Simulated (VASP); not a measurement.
A run of VASP 6.6.1:

The input INCAR:

```
  PREC = Accurate
  ENCUT = 520
  EDIFF = 1E-6
  ISMEAR = -1
  SIGMA = 0.1
  LREAL = F
  LASPH = T
  NELM = 80
  ALGO = Normal
  ISIF = 2
  LWAVE = F
  LCHARG = F
  GGA = PE
  NBANDS = 14
```

Contents of KPOINTS:

```
regular mesh
0
Gamma
  13 13 13
```

POSCAR

```
Br
1.0
   -2.7070690538      2.7070690538      1.6867258027
    2.7070690538     -2.7070690538      1.6867258027
    2.7070690538      2.7070690538     -1.6867258027
Br
2
Direct
   -0.3750000000     -0.1250000000     -0.2500000000
    0.3750000000      0.1250000000      0.2500000000
```

Potentials or basis: VASP PAW PBE potentials, release 64 (Br).

Command:

```console
$ cat potpaw_PBE.64/Br/POTCAR > POTCAR
$ mpirun -np 1 vasp_std > vasp.out
```

Hardware: 1 thread of Intel Xeon 8481C (shared host).

Task: How long does it take, and how much memory?

Result: It took 39 s on 1 thread of Intel Xeon 8481C, with other jobs on the host, peak memory 0.25 GiB. Counts: scf iterations 11, k points 196.
